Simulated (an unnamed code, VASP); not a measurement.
# Sc3As in VASP and in the unnamed code

```
Sc As
1.0
    -2.72157    2.72157    2.72157
     2.72157   -2.72157    2.72157
     2.72157    2.72157   -2.72157
Sc As
3 1
Direct
  0.00000 0.50000 0.50000
  0.50000 0.00000 0.50000
  0.50000 0.50000 0.00000
  0.00000 0.00000 0.00000
```

Change from the starting cell: species swapped into the Sb3Au type (Im-3m, No. 229).

Alike in both runs: task relaxation of cell and atoms; functional PBE; k mesh 4 × 4 × 4; occupations gaussian, width 0.1 eV; no spin polarisation.

|  | VASP | unnamed code |
| --- | --- | --- |
| version | VASP 6.6.1 | unnamed code |
| potentials or method | VASP PAW PBE potentials, release 64 (Sc_sv, As) | scalar-relativistic, plane waves, PAW |
| plane-wave cutoff (eV) | 600 | 420 |
| valence electrons in the cell | 38 | 48 |

|  | VASP | unnamed code | unnamed code less VASP |
| --- | --- | --- | --- |
| gap on the k mesh at the Fermi level, each at its own relaxed structure (eV) | none | none | - |
| relaxed volume (Å³/atom) | 23.69 | 23.57 | -0.119 |
| relaxed length of the cell vector where the two differ most in proportion (Å) | 4.974 | 4.966 | -0.0083 |

A gap of «none» marks a metal or a gap that the smearing closes. VASP's potentials hold 38 valence electrons a cell and the unnamed code's 48, so a difference there can come from the potentials and not from the codes.

The k mesh is coarse, so the values compare programs but aren't converged. Noted on VASP's run: the volume moved by over 15 %.

How long it took:

|  | VASP | unnamed code |
| --- | --- | --- |
| wall time | not given | 3.9 s |
| run on | 1 core | 1 thread |
| processor | virtual AMD Turin | Intel Xeon 6975P-C (Granite Rapids) |
| launch command | `mpirun -np 1 vasp_std > vasp.out` | `dft run input.yaml --threads 1 --pin off --max-ram 2560MiB --backend cpu --events-out ev --progress --plain --runs-dir out` |

Each run was timed once on a shared host, so it is rough. The unnamed code's time covers its whole relaxation, of 4 steps. The unnamed code was a development build.
